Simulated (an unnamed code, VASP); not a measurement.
# One calculation of In2GeO3, two programs

```xyz
6
Lattice="5.4218 0.0000 0.0000 0.0000 5.4218 0.0000 0.0000 0.0000 3.8945" Properties=species:S:1:pos:R:3 pbc="T T T"
In    0.0000    2.7109    1.9472
In    2.7109    0.0000    1.9472
Ge    2.7109    2.7109    1.9472
O     0.0000    0.0000    2.6508
O     0.0000    0.0000    1.2437
O     2.7109    2.7109    0.0000
```

Alike in both runs: functional PBE; k mesh 4 × 4 × 4; occupations gaussian, width 0.1 eV; no spin polarisation.

The unnamed code relaxed the structure, and its values are those at the end. VASP's run is a single point on that final structure, the one shown.

|  | VASP | unnamed code |
| --- | --- | --- |
| version | VASP 6.6.1 | unnamed code |
| potentials or method | VASP PAW PBE potentials, release 64 (In_d, Ge_d, O) | scalar-relativistic, plane waves, PAW |
| plane-wave cutoff (eV) | 520 | 420 |
| valence electrons in the cell | 58 | 58 |

VASP gave:

```
gap on the k mesh at the Fermi level (eV) : none
pressure (GPa)                            : 0.2
rms of the force components (eV/Å)        : 0.105
```

Estimate the unnamed code's values.

gap on the k mesh at the Fermi level (eV): none; pressure (GPa): 0.1; rms of the force components (eV/Å): 0.001.

A gap of «none» marks a metal or a gap that the smearing closes.

The k mesh is coarse, so the values compare programs but aren't converged.

Time and hardware:

|  | unnamed code | VASP |
| --- | --- | --- |
| wall time | 69 s | not given |
| run on | 1 thread | 1 core |
| processor | Arm Neoverse V2 | virtual AMD Turin |
| launch command | `dft run input.yaml --threads 1 --pin off --max-ram 2560MiB --backend cpu --events-out ev --progress --plain --runs-dir out` | `mpirun -np 1 vasp_std > vasp.out` |

Each time is that of a single run on a host shared with other jobs, which can slow it. The unnamed code's time covers its whole relaxation, of 18 steps. The unnamed code was a development build.
